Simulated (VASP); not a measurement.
Crystal: Nb.

```xyz
1
Lattice="0.0000 2.0801 2.0801 2.0801 0.0000 2.0801 2.0801 2.0801 0.0000" Properties=species:S:1:pos:R:3 pbc="T T T"
Nb    0.0000    0.0000    0.0000
```

This isn't the form of Nb at room conditions, which is bcc.

| Quantity | Value |
| --- | --- |
| Program | VASP 6.6.1 |
| Task | relaxation of cell and atoms |
| Functional | PBE |
| Potentials or basis | VASP PAW PBE potentials, release 64 (Nb_sv) |
| Cutoff | 500 eV |
| k mesh | 18 × 18 × 18 |
| Occupations | gaussian, width 0.1 eV |
| Spin | no spin polarisation |

At the start: pressure 7.0 GPa; volume 18.00 Å³/atom.

Q: How do energy, volume and symmetry change on relaxing?

A: Over 4 steps the energy falls by 15.2 meV/atom and the volume is 18.72 Å³/atom (+4.0 %); space group Fm-3m (No. 225, to 0.1 Å) before and after.

Step by step:
```csv
step,energy change (eV),largest force (eV/Å),pressure (GPa),volume (Å³)
1,0.0000,0.0000,6.97,18.00
2,0.0332,0.0000,-10.45,20.12
3,-0.0151,0.0000,-0.14,18.73
4,-0.0152,0.0000,-0.01,18.72
```

Final structure:
```yaml
crystal:
  lattice:
    - [0.00000, 2.10744, 2.10744]
    - [2.10744, 0.00000, 2.10744]
    - [2.10744, 2.10744, 0.00000]
  atoms:
    - { symbol: Nb, position: [0.00000, 0.00000, 0.00000] }
```

The PBE cell relaxation behind this took 54 s on one MPI rank of Intel Xeon 8481C. Command: `mpirun -np 1 vasp_std > vasp.out`. The host was shared with other jobs.
